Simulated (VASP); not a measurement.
# Bi2Se3: single point with LDA

System: Bi2Se3, a sheet with vacuum.

```
Se Bi
1.0
     4.07793    0.00000    0.00000
    -2.03897    3.53159    0.00000
     0.00000    0.00000   37.84000
Se Bi
3 2
Direct
  0.66667 0.33333 0.18617
  0.00000 0.00000 0.27775
  0.33333 0.66667 0.36933
  0.33333 0.66667 0.22724
  0.66667 0.33333 0.32825
```

```yaml
Program: VASP 6.6.1
Task: single point
Functional: LDA
Potentials_or_basis: VASP PAW LDA potentials, release 64 (Se, Bi_d)
Cutoff: 400 eV
k_mesh: 12 × 12 × 1
Occupations: gaussian, width 0.03 eV
Spin: no spin polarisation
Dipole_correction: yes
Further_INCAR_settings: ALGO = Normal; EDIFF = 1e-06; NBANDS = 32; NELMDL = -8
```

```yaml
Largest_force: 0.038 eV/Å
Band_gap_on_the_k_mesh: 0.79 eV (least direct gap 1.21 eV)
```

Forces on the atoms (eV/Å):
```
Se   0.000  0.000 -0.038
Se   0.000  0.000  0.000
Se   0.000  0.000  0.038
Bi   0.000  0.000  0.020
Bi   0.000  0.000 -0.020
```

Levels at points of the mesh, in eV from the valence-band top:
```tsv
k point	band 22	band 23	band 24	band 25	band 26	band 27
(0.00, 0.00, 0.00)	-0.71	-0.71	-0.42	0.79	2.12	2.12
(0.50, 0.00, 0.00)	-1.14	-0.89	-0.63	1.61	2.83	2.83
```

It took 5.8 min on 1 thread of Intel Xeon 8481C, on a shared host, peak memory 0.46 GiB.

Caveat: spin-orbit coupling is left out, which moves the levels of the heavy elements.
